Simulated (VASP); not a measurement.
# Ca2Se (I4/mcm) in VASP: notebook

Runs on Ca2Se. Level: PBE. Tasks: single point, relaxation of cell and atoms.

All numbers are computed with VASP 6.6.1; they aren't measurements. Logs are shortened: lines on timing, memory, paths and dates and some standing lists are left out, and cuts for length are marked.

## Step 1: The cell of the first run

Symmetry: I4/mcm, No. 140, tetragonal system. Conventional cell: a = 7.008 Å, b = 7.008 Å, c = 7.326 Å, α = 90.00°, β = 90.00°, γ = 90.00°. Within 4.1 Å of Ca (site symmetry m2m) lie 4 Se at 3.14 Å and 7 Ca at 3.60 to 3.84 Å. Se (site symmetry 422) has 8 Ca at 3.14 Å and 2 Se at 3.66 Å within 4.1 Å.

The cell was built from a structure type or drawn by symmetry, and may not be a known phase.

## Step 2: Single point, PBE

INCAR

```
PREC = Accurate ; ENCUT = 520
EDIFF = 1E-6 ; ISMEAR = 0
SIGMA = 0.1 ; LREAL = F
LASPH = T ; NELM = 100
ALGO = Fast ; ISIF = 2
LWAVE = F ; LCHARG = F
GGA = PE ; NBANDS = 35
```

KPOINTS

```
regular mesh
0
Gamma
  8 8 8
```

POSCAR

```
Ca2Se
1.0
   -3.5037823884      3.5037823884      3.6628224008
    3.5037823884     -3.5037823884      3.6628224008
    3.5037823884      3.5037823884     -3.6628224008
Ca Se
4 2
Direct
    0.1912303338      0.6912303338      0.8824606676
    0.6912303338      0.8087696662      0.5000000000
    0.8087696662      0.3087696662      0.1175393324
    0.3087696662      0.1912303338      0.5000000000
    0.7500000000      0.7500000000      0.0000000000
    0.2500000000      0.2500000000      0.0000000000
```

Potentials or basis: VASP PAW PBE potentials, release 64 (Ca_sv, Se).

Command:

```console
cat potpaw_PBE.64/Ca_sv/POTCAR potpaw_PBE.64/Se/POTCAR > POTCAR
mpirun -np 1 vasp_std > vasp.out
```

OUTCAR:

```text
PREC = Accurate
   ENCUT = 520
   EDIFF = 1E-6
   ISMEAR = 0
   LREAL = F
   LASPH = T
   NELM = 100
   ISIF = 2
   GGA = PE

 ion  position               nearest neighbor table
   1  0.191  0.691  0.882-
   2  0.691  0.809  0.500-
   3  0.809  0.309  0.118-
   4  0.309  0.191  0.500-
   5  0.750  0.750  0.000-
   6  0.250  0.250  0.000-

  LATTYP: Found a body centered tetragonal cell.
 ALAT       =     7.0075647768
 C/A-ratio  =     1.0453909503

  Lattice vectors:

 A1 = (  -3.5037823884,   3.5037823884,   3.6628224008)
 A2 = (   3.5037823884,  -3.5037823884,   3.6628224008)
 A3 = (   3.5037823884,   3.5037823884,  -3.6628224008)

Analysis of symmetry for initial positions (statically):
=====================================================================
 Subroutine PRICEL returns:
 Original cell was already a primitive cell.

 Routine SETGRP: Setting up the symmetry group for a
 body centered tetragonal supercell.

 Subroutine GETGRP returns: Found 16 space group operations
 (whereof  8 operations were pure point group operations)
 out of a pool of 16 trial point group operations.

The static configuration has the point symmetry C_4h.
 The point group associated with its full space group is D_4h.

Analysis of symmetry for dynamics (positions and initial velocities):
=====================================================================
 Subroutine PRICEL returns:
 Original cell was already a primitive cell.

 Routine SETGRP: Setting up the symmetry group for a
 body centered tetragonal supercell.

 Subroutine GETGRP returns: Found 16 space group operations
 (whereof  8 operations were pure point group operations)
 out of a pool of 16 trial point group operations.

The dynamic configuration has the point symmetry C_4h.
 The point group associated with its full space group is D_4h.

 Subroutine INISYM returns: Found 16 space group operations
 (whereof  8 operations are pure point group operations),
 and found     1 'primitive' translations

----------------------------------------------------------------------------------------

                                     Primitive cell

  volume of cell :     179.8664

  direct lattice vectors                    reciprocal lattice vectors
    -3.503782388  3.503782388  3.662822401     0.000000000  0.142702926  0.136506755
     3.503782388 -3.503782388  3.662822401     0.142702926  0.000000000  0.136506755
     3.503782388  3.503782388 -3.662822401     0.142702926  0.142702926  0.000000000

  length of vectors
     6.161919343  6.161919343  6.161919343     0.197479668  0.197479668  0.201812414

  position of ions in fractional coordinates (direct lattice)
     0.191230334  0.691230334  0.882460668
     0.691230334  0.808769666  0.500000000
     0.808769666  0.308769666  0.117539332
     0.308769666  0.191230334  0.500000000
     0.750000000  0.750000000  0.000000000
     0.250000000  0.250000000  0.000000000

  ion indices of the primitive-cell ions
   primitive index   ion index
                 1           1
                 2           2
                 3           3
                 4           4
                 5           5
                 6           6

----------------------------------------------------------------------------------------

 KPOINTS: regular mesh

Automatic generation of k-mesh.
 Grid dimensions read from file:
 generate k-points for:    8    8    8

 Generating k-lattice:

  Cartesian coordinates                     Fractional coordinates (reciprocal lattice)
     0.000000000  0.017837866  0.017063344     0.125000000  0.000000000  0.000000000
     0.017837866  0.000000000  0.017063344     0.000000000  0.125000000  0.000000000
     0.017837866  0.017837866  0.000000000     0.000000000  0.000000000  0.125000000

  Length of vectors
     0.024684959  0.024684959  0.025226552

  Shift w.r.t. Gamma in fractional coordinates (k-lattice)
     0.000000000  0.000000000  0.000000000

 Subroutine IBZKPT returns following result:
 ===========================================

 Found     59 irreducible k-points:

 Following reciprocal coordinates:
            Coordinates               Weight
  0.000000  0.000000  0.000000      1.000000
  0.125000  0.000000  0.000000      8.000000
  0.250000  0.000000  0.000000      8.000000
  0.375000 -0.000000  0.000000      8.000000
  0.500000  0.000000  0.000000      4.000000
  0.125000  0.125000  0.000000      8.000000
[... 16 lines left out ...]
  0.250000  0.125000  0.125000     16.000000
  0.375000  0.125000  0.125000      8.000000
 [... further k-points ...]
   k-points           NKPTS =     59   k-points in BZ     NKDIM =     59   number of bands    NBANDS=     35
   number of dos      NEDOS =    301   number of ions     NIONS =      6
   total plane-waves  NPLWV = 110592
   dimension x,y,z NGX =    48 NGY =   48 NGZ =   48
   dimension x,y,z NGXF=    96 NGYF=   96 NGZF=   96
   ions per type =               4   2
   NGX,Y,Z   is equivalent  to a cutoff of  12.95, 12.95, 12.95 a.u.
   NGXF,Y,Z  is equivalent  to a cutoff of  25.90, 25.90, 25.90 a.u.
 SYSTEM =  unknown system
   PREC   = accura    normal or accurate (medium, high low for compatibility)
   ISTART =      0    job   : 0-new  1-cont  2-samecut
   ICHARG =      2    charge: 1-file 2-atom 10-const
   ISPIN  =      1    spin polarized calculation?
   LNONCOLLINEAR =      F non collinear calculations
   LSORBIT =      F    spin-orbit coupling
   LASPH  =      T    aspherical Exc in radial PAW
   ENCUT  =  520.0 eV  38.22 Ry    6.18 a.u.  11.46 11.46 11.46*2*pi/ulx,y,z
   NELM   =    100;   NELMIN=  2; NELMDL= -5     # of ELM steps
   EDIFF  = 0.1E-05   stopping-criterion for ELM
   LREAL  =      F    real-space projection
   EDIFFG = 0.1E-04   stopping-criterion for IOM
   NSW    =      0    number of steps for IOM
   IBRION =     -1    ionic relax: 0-MD 1-quasi-New 2-CG
   NFREE  =      0    steps in history (QN), initial steepest desc. (CG)
   ISIF   =      2    stress and relaxation
   ISYM   =      2    0-nonsym 1-usesym 2-fastsym
   POTIM  = 0.5000    time-step for ionic-motion
   TEBEG  =    0.0;   TEEND  =   0.0 temperature during run
   PSTRESS=    0.0 pullay stress
   NELECT =      52.0000    total number of electrons
   NUPDOWN=      -1.0000    fix difference up-down
   EMIN   =  10.00;   EMAX   =-10.00  energy-range for DOS
   EFERMI =   0.00;   METHOD = LEGACY
   ISMEAR =     0;   SIGMA  =   0.10  broadening in eV -4-tet -1-fermi 0-gaus
   EFERMI_NEDOS =   21; number of points for ismear=-14 and -15
   IALGO  =     68    algorithm
   IMIX   =      4    mixing-type and parameters
     AMIX     =   0.40;   BMIX     =  1.00
     AMIX_MAG =   1.60;   BMIX_MAG =  1.00
  volume/ion in A,a.u.               =      29.98       202.30
  Fermi-wavevector in a.u.,A,eV,Ry     =   1.082495  2.045619 15.943246  1.171795
  Thomas-Fermi vector in A             =   2.218538
   LORBIT       =      0    0 simple, 1 ext, 2 COOP (PROOUT), +10 PAW based schemes
   GGA     = PE    functional components
   LHFCALC =     F    Hartree Fock is set to
   AEXX    =    0.0000 exact exchange contribution
   IVDW    =     0    specifies the selected vdW correction
   LEPSILON=     F    determine dielectric tensor
   LRPA    =     F    only Hartree local field effects (RPA)
 non-spin polarized calculation
 RMM-DIIS sequential band-by-band and
 Gauss-broadening in eV      SIGMA  =   0.10
  energy-cutoff  :      520.00
  volume of cell :      179.87
 maximum number of plane-waves:      4876
 NGX is ok and might be reduce to    48
   NGX = 23   NGY = 23   NGZ = 23

 number of electron      51.9999997 magnetization

 Free energy of the ion-electron system (eV)
  ---------------------------------------------------
  ext. energy  EPLUGINS =         0.00000000
  ---------------------------------------------------
  free energy    TOTEN  =       -21.22069764 eV

  energy without entropy =      -21.21000094  energy(sigma->0) =      -21.21534929

 E-fermi :   3.7384     XC(G=0):  -8.7167

 val. band max:        3.7243965592   @ k =   0.5000   0.5000   0.1250
 cond. band min:       3.7661040338   @ k =   0.5000   0.3750   0.0000
 fundamental gap:      0.0417074746
 Fermi energy:         3.7384471064

 k-point     1 :       0.0000    0.0000    0.0000
  band No.  band energies     occupation
      1     -38.2735      2.00000
      2     -38.2496      2.00000
      3     -38.2496      2.00000
      4     -38.2447      2.00000
      5     -19.3871      2.00000
      6     -19.3524      2.00000
[... 27 lines left out ...]
     34       6.5669      0.00000
     35       6.5963      0.00000

 k-point     2 :       0.1250    0.0000    0.0000
  band No.  band energies     occupation
      1     -38.2726      2.00000
      2     -38.2505      2.00000
      3     -38.2494      2.00000
      4     -38.2449      2.00000
      5     -19.3866      2.00000
      6     -19.3555      2.00000
[... 27 lines left out ...]
     34       6.3256      0.00000
     35       6.4825      0.00000

 k-point     3 :       0.2500    0.0000    0.0000
  band No.  band energies     occupation
      1     -38.2699      2.00000
      2     -38.2531      2.00000
      3     -38.2489      2.00000
      4     -38.2454      2.00000
      5     -19.3857      2.00000
      6     -19.3628      2.00000
[... 27 lines left out ...]
     34       6.2612      0.00000
     35       6.5977      0.00000

 k-point     4 :       0.3750   -0.0000    0.0000
  band No.  band energies     occupation
      1     -38.2660      2.00000
      2     -38.2569      2.00000
      3     -38.2482      2.00000
      4     -38.2463      2.00000
      5     -19.3835      2.00000
      6     -19.3713      2.00000
[... 27 lines left out ...]
     34       6.1547      0.00000
     35       6.3717      0.00000

 k-point     5 :       0.5000    0.0000    0.0000
  band No.  band energies     occupation
      1     -38.2614      2.00000
      2     -38.2614      2.00000
      3     -38.2472      2.00000
      4     -38.2472      2.00000
      5     -19.3787      2.00000
      6     -19.3787      2.00000
[... 638 lines left out ...]
 k-point    22 :       0.1250    0.1250    0.1250
  band No.  band energies     occupation
      1     -38.2675      2.00000
      2     -38.2522      2.00000
      3     -38.2506      2.00000
      4     -38.2470      2.00000
      5     -19.3729      2.00000
      6     -19.3582      2.00000
[... 27 lines left out ...]
     34       6.2811      0.00000
     35       6.4903      0.00000

 k-point    23 :       0.2500    0.1250    0.1250
  band No.  band energies     occupation
      1     -38.2638      2.00000
      2     -38.2553      2.00000
      3     -38.2502      2.00000
      4     -38.2481      2.00000
      5     -19.3672      2.00000
      6     -19.3576      2.00000
[... 27 lines left out ...]
     34       6.2323      0.00000
     35       6.4753      0.00000

 k-point    24 :       0.3750    0.1250    0.1250
  band No.  band energies     occupation
      1     -38.2595      2.00000
      2     -38.2595      2.00000
      3     -38.2492      2.00000
      4     -38.2492      2.00000
      5     -19.3616      2.00000
      6     -19.3616      2.00000
[... 27 lines left out ...]
     34       5.9622      0.00000
     35       6.5105      0.00000

 [... further k-points ...]
[... 5 lines left out ...]
  --------------------------------------------------------------------------------------
  -------------------------------------------------------------------------------------
  Total        0.0935095      0.0935095      0.0818351      0.0000000      0.0000000      0.0000000
  in kB        0.8329448      0.8329448      0.7289536      0.0000000      0.0000000      0.0000000
  external PRESSURE =       0.7982811 kB  Pullay stress =       0.0000000 kB

 VOLUME and BASIS-vectors are now :
 -----------------------------------------------------------------------------
  energy-cutoff  :      520.00
  volume of cell :      179.87
      direct lattice vectors                 reciprocal lattice vectors
    -3.503782388  3.503782388  3.662822401     0.000000000  0.142702926  0.136506755
     3.503782388 -3.503782388  3.662822401     0.142702926  0.000000000  0.136506755
     3.503782388  3.503782388 -3.662822401     0.142702926  0.142702926  0.000000000

 POSITION                                       TOTAL-FORCE (eV/Angst)
 -----------------------------------------------------------------------------------
      4.84384      1.34006      0.00000        -0.001785     -0.001785      0.000000
      2.16372      1.34006      3.66282         0.001785     -0.001785      0.000000
     -1.34006      2.16372      3.66282         0.001785      0.001785     -0.000000
      1.34006      2.16372     -0.00000        -0.001785      0.001785      0.000000
      0.00000      0.00000      5.49423        -0.000000     -0.000000      0.000000
      0.00000      0.00000      1.83141        -0.000000      0.000000      0.000000
 -----------------------------------------------------------------------------------
    total drift:                               -0.000000      0.000000      0.000000

  FREE ENERGIE OF THE ION-ELECTRON SYSTEM (eV)
  ---------------------------------------------------
  free  energy   TOTEN  =       -21.2206976392 eV

  energy  without entropy=      -21.2100009410  energy(sigma->0) =      -21.21534929
```

Wall time 12 min (1 thread of Intel Xeon Platinum 8488C (Sapphire Rapids), shared host); peak memory 0.51 GiB.

What came out:

```
Free energy            : -21.2207 eV
Pressure               : 0.1 GPa
Band gap on the k mesh : zero (bands 26 and 27 overlap by 0.11 eV)
```

Forces in eV/Å, atoms in the order of the input:
```
Ca  -0.002 -0.002  0.000
Ca   0.002 -0.002  0.000
Ca   0.002  0.002  0.000
Ca  -0.002  0.002  0.000
Se   0.000  0.000  0.000
Se   0.000  0.000  0.000
```

Levels at points of the mesh, in eV from the Fermi level:
```
           k point  band 23  band 24  band 25  band 26  band 27  band 28  band 29  band 30
(0.00, 0.00, 0.00)    -3.70    -2.38    -1.82    -0.39     0.16     0.16     0.53     0.68
(0.50, 0.00, 0.00)    -3.73    -3.73    -0.53    -0.53     0.52     0.52     1.26     1.26
(0.50, 0.50, 0.00)    -3.62    -2.09    -0.37    -0.30    -0.15     0.40     1.09     1.86
(0.50, 0.50, 0.50)    -3.70    -2.28    -0.90    -0.23     0.72     1.41     1.55     1.55
```

Caveat: semilocal functionals underestimate gaps, so a narrow gap can read as zero.

## Step 3: Relaxation of cell and atoms, PBE

This run uses another cell than the first one, of 21.43 Å³/atom.

INCAR

```
SYSTEM = Ca2Se
PREC     = Accurate       ! precision mode
ENCUT    = 600            ! plane-wave cutoff, eV
EDIFF    = 1E-6           ! SCF threshold, eV
ISMEAR   = 0              ! smearing method
SIGMA    = 0.1            ! smearing width, eV
LREAL    = .False.        ! projectors in reciprocal space
LASPH    = .True.         ! aspherical terms in the spheres
NELM     = 100            ! most SCF steps
ALGO     = Normal         ! electronic algorithm
ISIF     = 3              ! what is computed and relaxed
LWAVE    = .False.        ! write WAVECAR
LCHARG   = .False.        ! write CHGCAR
GGA      = PE             ! functional
IBRION   = 2              ! ionic algorithm
NSW      = 90             ! ionic steps
EDIFFG   = -0.04          ! ionic threshold
```

KPOINTS

```
regular mesh
0
Gamma
  4 4 4
  0 0 0
```

POSCAR

```
Ca2Se
1.0
   -3.4049905800      3.4049905800      2.7727767500
    3.4049905800     -3.4049905800      2.7727767500
    3.4049905800      3.4049905800     -2.7727767500
Ca Se
4 2
Direct
    0.1611200000      0.6611200000      0.8222400000
    0.6611200000      0.8388800000      0.5000000000
    0.8388800000      0.3388800000      0.1777600000
    0.3388800000      0.1611200000      0.5000000000
    0.7500000000      0.7500000000      0.0000000000
    0.2500000000      0.2500000000      0.0000000000
```

Potentials or basis: VASP PAW PBE potentials, release 64 (Ca_sv, Se).

Command:

```console
cat potpaw_PBE.64/Ca_sv/POTCAR potpaw_PBE.64/Se/POTCAR > POTCAR
mpirun -np 1 vasp_std > vasp.out
```

It took 16 min on 1 thread of Intel Xeon Platinum 8259CL at 2.50GHz (Skylake/Cascade Lake), shared host; peak memory 0.37 GiB.

The run converged. Its results:

```
Free energy                           : -21.2197 eV
Relaxed volume                        : 30.10 Å³/atom
Relaxed cell                          : a = 6.170 Å, b = 6.170 Å, c = 6.170 Å, α = 110.73°, β = 110.73°, γ = 106.99°
Space group after relaxing (to 0.1 Å) : I4/mcm (No. 140)
Energy gained by relaxing             : 651.4 meV/atom
Ionic steps                           : 13
Pressure after relaxing               : 0.0 GPa
Largest force after relaxing          : 0.004 eV/Å
Band gap on the k mesh                : zero (bands 26 and 27 overlap by 0.09 eV)
```

Forces on the atoms (eV/Å):
```
Ca   0.003  0.003  0.000
Ca  -0.003  0.003  0.000
Ca  -0.003 -0.003  0.000
Ca   0.003 -0.003  0.000
Se   0.000  0.000  0.000
Se   0.000  0.000  0.000
```

The path:
| step | energy change (eV) | largest force (eV/Å) | pressure (GPa) | volume (Å³) |
| --- | --- | --- | --- | --- |
| 1 | 0.0000 | 0.6893 | 19.50 | 128.59 |
| 2 | -2.8691 | 0.5920 | -0.44 | 183.18 |
| 3 | -2.8680 | 0.5919 | -1.88 | 193.59 |
| 4 | -2.8798 | 0.5937 | -1.30 | 189.11 |
| 5 | -3.4162 | 0.6909 | -1.23 | 187.97 |
| 6 | -3.5830 | 0.7129 | -1.05 | 186.94 |
| 7 | -3.5925 | 0.7383 | -0.33 | 184.11 |
| 8 | -3.6375 | 0.7326 | -0.74 | 185.63 |
| 9 | -3.7765 | 0.5021 | 0.00 | 180.65 |
| 10 | -3.8502 | 0.1579 | 1.64 | 172.19 |
| 11 | -3.9060 | 0.0292 | -0.07 | 180.76 |
| 12 | -3.9072 | 0.0096 | 0.13 | 179.63 |
| 13 | -3.9085 | 0.0041 | -0.03 | 180.59 |

Final structure:
```cif
data_structure
_symmetry_space_group_name_H-M 'P 1'
_symmetry_Int_Tables_number 1
_cell_length_a 6.1703
_cell_length_b 6.1703
_cell_length_c 6.1703
_cell_angle_alpha 110.725
_cell_angle_beta 110.725
_cell_angle_gamma 106.992
_cell_volume 180.59
loop_
_atom_site_label
_atom_site_type_symbol
_atom_site_fract_x
_atom_site_fract_y
_atom_site_fract_z
_atom_site_occupancy
Ca1 Ca 0.19107 0.69107 0.88215 1
Ca2 Ca 0.69107 0.80893 0.50000 1
Ca3 Ca 0.80893 0.30893 0.11785 1
Ca4 Ca 0.30893 0.19107 0.50000 1
Se1 Se 0.75000 0.75000 0.00000 1
Se2 Se 0.25000 0.25000 0.00000 1
```

Levels at points of the mesh, in eV from the Fermi level:
```tsv
k point	band 23	band 24	band 25	band 26	band 27	band 28	band 29	band 30
(0.00, 0.00, 0.00)	-3.69	-2.38	-1.82	-0.38	0.17	0.17	0.54	0.69
(0.50, 0.00, 0.00)	-3.72	-3.72	-0.53	-0.53	0.53	0.53	1.26	1.26
(0.50, 0.50, 0.00)	-3.60	-2.08	-0.36	-0.30	-0.15	0.40	1.09	1.88
(0.50, 0.50, 0.50)	-3.68	-2.28	-0.90	-0.23	0.72	1.41	1.56	1.56
```

Caveat: the k points lie up to 0.31 Å⁻¹ apart in the final cell; the volume moved by over 15 % at a fixed basis, so the end points are rough; semilocal functionals underestimate gaps, so a narrow gap can read as zero.
